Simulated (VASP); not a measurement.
# Be64HC32 (a cell with a defect): single point with PBEsol

Be64HC32 (a cell with a defect):

```
Be C H
1.0
     8.62128    0.00000    0.00000
     0.00000    8.62128    0.00000
     0.00000    0.00000    8.62128
Be C H
64 32 1
Direct
  0.37157 0.13033 0.11240
  0.38079 0.12693 0.63312
  0.38030 0.62789 0.12353
  0.35246 0.62809 0.64284
  0.86887 0.13045 0.12286
  0.88089 0.12187 0.62081
  0.87270 0.61757 0.12788
  0.87990 0.62770 0.62509
  0.11723 0.39272 0.11697
  0.11873 0.37718 0.63177
  0.12502 0.86908 0.11508
  0.12910 0.87285 0.62123
  0.62722 0.37486 0.11438
  0.61152 0.36898 0.61758
  0.62455 0.88565 0.12639
  0.61906 0.86734 0.62809
  0.11963 0.11113 0.37714
  0.12564 0.13624 0.88174
  0.12697 0.62025 0.37935
  0.11180 0.63148 0.86110
  0.60720 0.13239 0.37666
  0.63266 0.11998 0.86704
  0.61926 0.63301 0.37628
  0.61837 0.62678 0.87564
  0.12657 0.12569 0.13469
  0.13447 0.12694 0.62129
  0.12818 0.63060 0.13110
  0.13726 0.61533 0.62460
  0.62016 0.13516 0.12118
  0.62241 0.13163 0.64027
  0.62403 0.62614 0.11964
  0.61957 0.62431 0.62415
  0.36382 0.36361 0.36774
  0.38214 0.38436 0.87503
  0.36928 0.87650 0.36748
  0.39180 0.88194 0.87770
  0.86105 0.35597 0.38004
  0.89089 0.37124 0.86477
  0.87781 0.87938 0.37664
  0.87150 0.88699 0.87378
  0.37901 0.38795 0.12566
  0.37892 0.37750 0.62197
  0.37669 0.86963 0.12616
  0.36269 0.86783 0.61927
  0.87764 0.38276 0.13384
  0.88116 0.37827 0.60957
  0.85877 0.88316 0.11509
  0.87190 0.88093 0.63160
  0.37201 0.12367 0.36678
  0.38270 0.13251 0.86838
  0.37581 0.63026 0.36537
  0.36140 0.61733 0.87431
  0.87948 0.11408 0.38710
  0.87742 0.12610 0.87389
  0.86425 0.61567 0.38481
  0.86312 0.62948 0.86483
  0.12183 0.36979 0.38901
  0.12857 0.38199 0.88937
  0.11279 0.86002 0.38453
  0.13169 0.87362 0.88338
  0.61967 0.36924 0.36552
  0.60369 0.38257 0.88363
  0.62500 0.87821 0.37790
  0.60967 0.87508 0.87743
  0.00724 0.99778 0.00298
  0.00613 0.00409 0.50250
  0.00194 0.50557 0.01547
  0.01274 0.49094 0.49566
  0.51217 0.01177 0.00214
  0.50452 0.99764 0.50140
  0.49356 0.49755 0.00107
  0.50479 0.48625 0.48431
  0.24558 0.26295 0.99999
  0.24564 0.23581 0.50142
  0.24948 0.75189 0.99865
  0.25856 0.75287 0.49196
  0.75374 0.25043 0.99648
  0.75374 0.26559 0.50736
  0.75011 0.75540 0.99815
  0.74816 0.74871 0.49117
  0.24820 0.00236 0.25148
  0.24434 0.98645 0.74646
  0.24247 0.48869 0.25731
  0.25366 0.49053 0.75930
  0.74987 0.00780 0.25970
  0.75183 0.00547 0.75133
  0.74596 0.51435 0.24168
  0.74270 0.49930 0.74811
  0.00183 0.26548 0.25203
  0.99652 0.25001 0.73481
  0.00360 0.74454 0.23774
  0.98877 0.76787 0.75048
  0.50826 0.24496 0.25072
  0.49447 0.25731 0.75562
  0.49323 0.76097 0.24348
  0.50676 0.75474 0.76102
  0.44317 0.56024 0.54267
```

```json
{
  "Program": "VASP 6.6.1",
  "Task": "single point",
  "Functional": "PBEsol",
  "Potentials or basis": "VASP PAW PBE potentials, release 64 (Be, C, H)",
  "Cutoff": "520 eV",
  "k mesh": "1 × 1 × 1, shifted",
  "Occupations": "methfessel-paxton, width 0.05 eV",
  "Spin": "no spin polarisation",
  "Dipole correction": "no",
  "Charge": "1",
  "Further INCAR settings": "LREAL = Auto; ALGO = Normal; EDIFF = 1e-06; NBANDS = 182; ISYM = 0; NELECT = 256.0"
}
```

The largest force is 4.274 eV/Å.

Forces in eV/Å, atoms in the order of the input:
```
Be  -0.017 -0.100  0.916
Be  -0.966 -0.866 -1.311
Be  -0.901  0.072 -0.238
Be   0.038  2.490  1.663
Be   0.791  0.046  0.946
Be  -0.646  0.726  0.856
Be   0.461  1.965 -0.372
Be  -0.487  0.000 -0.028
Be   1.296 -2.064  2.508
Be   0.721 -1.144 -0.192
Be  -0.443  0.724  1.550
Be  -1.118  0.432  0.965
Be   0.504  0.213  1.101
Be   2.487  0.468  1.242
Be   0.127 -0.369  0.269
Be   0.604  1.154 -0.572
Be   0.861  1.329 -0.586
Be  -0.125 -1.057 -0.692
Be  -0.522 -0.434 -1.043
Be   0.011  0.182  1.976
Be   2.317 -1.480  0.533
Be   0.099  1.130  1.670
Be   1.031 -0.331 -1.568
Be   0.776  0.028  0.086
Be  -0.707  0.488 -0.392
Be  -0.806 -0.675  1.099
Be  -0.011 -0.514 -0.492
Be  -2.407  0.564 -0.887
Be   1.212 -0.586  0.339
Be   0.923 -0.769 -1.887
Be   0.254  0.773  0.295
Be   1.966  0.082  0.837
Be   0.067  0.005  0.072
Be  -1.683 -1.526  0.516
Be   0.425  0.794  0.333
Be  -2.801 -0.116 -0.165
Be   1.842  1.702 -1.945
Be  -2.075  0.564  0.660
Be  -0.603 -0.927 -0.916
Be   0.144 -0.688  0.590
Be  -1.219 -1.343  0.470
Be  -1.661 -1.885  0.165
Be  -0.940  1.396 -0.522
Be   1.743  1.659  0.601
Be  -0.357 -0.670 -0.702
Be  -0.773  0.112  1.875
Be   1.854 -0.500  1.207
Be  -0.140 -0.118 -0.835
Be  -0.361 -0.577  0.716
Be  -1.141 -0.424  0.893
Be  -0.964 -0.437 -0.878
Be   0.893  1.587  1.537
Be  -1.089  1.294 -1.661
Be   0.220  0.341 -0.087
Be   1.090  0.302 -1.461
Be   0.148  0.197  1.179
Be   0.239 -0.781 -1.779
Be  -0.185 -0.142 -0.966
Be   0.584  0.885 -1.855
Be  -0.564  0.908 -1.190
Be   1.316  0.508 -0.594
Be   3.421 -1.062 -1.514
Be   0.187  0.598 -0.276
Be   3.174  0.360  0.578
C   -1.214  1.304 -0.475
C   -1.075 -1.797 -0.057
C   -0.613  0.298 -4.006
C   -1.751  2.558  1.987
C   -2.133 -0.992 -1.067
C   -0.885  0.508  0.630
C    0.569  1.481  0.220
C    2.041 -2.412 -1.710
C    1.184 -1.359  0.062
C    1.936  2.224 -0.246
C    1.065 -0.921 -0.213
C   -1.068 -2.238  1.695
C   -0.476  0.646 -0.014
C   -2.198 -2.821 -0.526
C   -1.202 -0.296 -0.182
C   -0.184 -0.083  1.729
C    0.265 -0.575 -0.710
C    1.795  1.971  0.845
C    2.038  2.014 -0.584
C   -0.775  2.135 -2.442
C   -0.056 -0.650 -1.004
C   -0.554 -0.396 -0.753
C   -1.035 -2.330  1.605
C    0.250  0.636 -0.115
C   -0.802 -2.365  0.241
C    0.988  0.067  2.148
C   -0.716  1.105  2.738
C    1.748 -2.998 -0.434
C   -2.218  1.641 -0.872
C    0.608 -0.323 -1.230
C    1.005 -1.818  0.991
C   -2.398 -2.012 -2.383
H   -2.257  3.306  1.497
```

Levels at points of the mesh, in eV from the Fermi level:
| k point | band 124 | band 125 | band 126 | band 127 | band 128 | band 129 | band 130 | band 131 | band 132 | band 133 |
| --- | --- | --- | --- | --- | --- | --- | --- | --- | --- | --- |
| (0.25, 0.25, 0.25) | -0.84 | -0.74 | -0.65 | -0.19 | -0.10 | 1.81 | 2.03 | 2.10 | 2.95 | 3.27 |

It took 35 min on 1 thread of Intel Xeon 8259CL, on a shared host, peak memory 0.75 GiB.

Caveat: the cell carries a net charge on a neutralising background, which shifts energy and pressure; the cell is charged against a uniform background, so pressure and absolute levels hang on convention; the PAW data sets were made with another functional, which shifts forces and pressure a little.
